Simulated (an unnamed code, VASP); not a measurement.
Two plane-wave programs on SnO2

INCAR

```
ALGO = Normal
EDIFF = 1E-6
EDIFFG = -0.01
ENCUT = 520
IBRION = 2
ISIF = 2
ISMEAR = 0
KPAR = 2
LASPH = True
LCHARG = False
LREAL = False
LWAVE = False
NELM = 80
NSW = 50
PREC = Accurate
SIGMA = 0.05
```

KPOINTS

```
k-points
0
Gamma
  6 6 10
```

File POSCAR:

```
SnO2
1.0
    4.2781297468      0.0000000000      0.0000000000
    0.0000000000      4.5444329708      0.0000000000
    0.0000000000      0.0000000000      3.0697974045
Sn O
2 4
Direct
    0.5000000000      0.5000000000      0.5000000000
    0.0000000000      0.0000000000      0.0000000000
    0.3059920358      0.3061675029      0.0000000000
    0.8059920358      0.1938324971      0.5000000000
    0.1940079642      0.8061675029      0.5000000000
    0.6940079642      0.6938324971      0.0000000000
```

Input for the unnamed code:

```yaml
crystal:
  lattice:
    - [4.2781297468, 0.0, 0.0]
    - [0.0, 4.5444329708, 0.0]
    - [0.0, 0.0, 3.0697974045]
  atoms:
    - { symbol: Sn, position: [0.5, 0.5, 0.5] }
    - { symbol: Sn, position: [0.0, 0.0, 0.0] }
    - { symbol: O, position: [0.3059920358, 0.3061675029, 0.0] }
    - { symbol: O, position: [0.8059920358, 0.1938324971, 0.5] }
    - { symbol: O, position: [0.1940079642, 0.8061675029, 0.5] }
    - { symbol: O, position: [0.6940079642, 0.6938324971, 0.0] }
basis:
  ecutwfc: 520.0
kpoints:
  mp_grid: { grid: [6, 6, 10] }
hamiltonian:
  xc: lda
  pseudopotentials: { kind: paw, paw: { folder: soft_1 } }
scf:
  occupations: { method: gaussian, width: 0.05 }
output:
  forces: true
  stress: true
  eigenvalues: true
relax:
  adjacent_minimum: "off"
  f_tol: 0.01
  max_steps: 30
```

Change from the starting cell: volume 9.947 Å^3 an atom, stretch along a over the lengths across it, relative to the relaxed cell 0.9415.

Alike in both runs: task relaxation of the atoms; functional LDA; k mesh 6 × 6 × 10; occupations gaussian, width 0.05 eV; no spin polarisation.

|  | VASP | unnamed code |
| --- | --- | --- |
| version | VASP 6.6.1 | unnamed code |
| potentials or method | VASP PAW LDA potentials, release 64 (Sn_d, O) | scalar-relativistic, plane waves, PAW |
| plane-wave cutoff (eV) | 520 | 520 |
| valence electrons in the cell | 52 | 52 |

```csv
,VASP,unnamed code,unnamed code less VASP
"gap on the k mesh at the Fermi level, each at its own relaxed structure (eV)",3.29,3.29,+0.002
```

The unnamed code warns that its potentials were made for another functional, while VASP's fit it. LDA's correlation is that of Perdew and Zunger in VASP and of Perdew and Wang (1992) in the unnamed code. The unnamed code's warnings: stress scf threshold loose.

Time and hardware:

- unnamed code: 91 s of wall time on 2 threads of an Arm Neoverse N1, started by `dft run input.yaml --threads 2 --pin off --max-ram 4096MiB --backend cpu --events-out ev --progress --plain --runs-dir out`.

Each run was timed once on a host shared with other jobs, which can slow it. The unnamed code's time covers its whole relaxation, of 8 steps. The unnamed code was a development build.
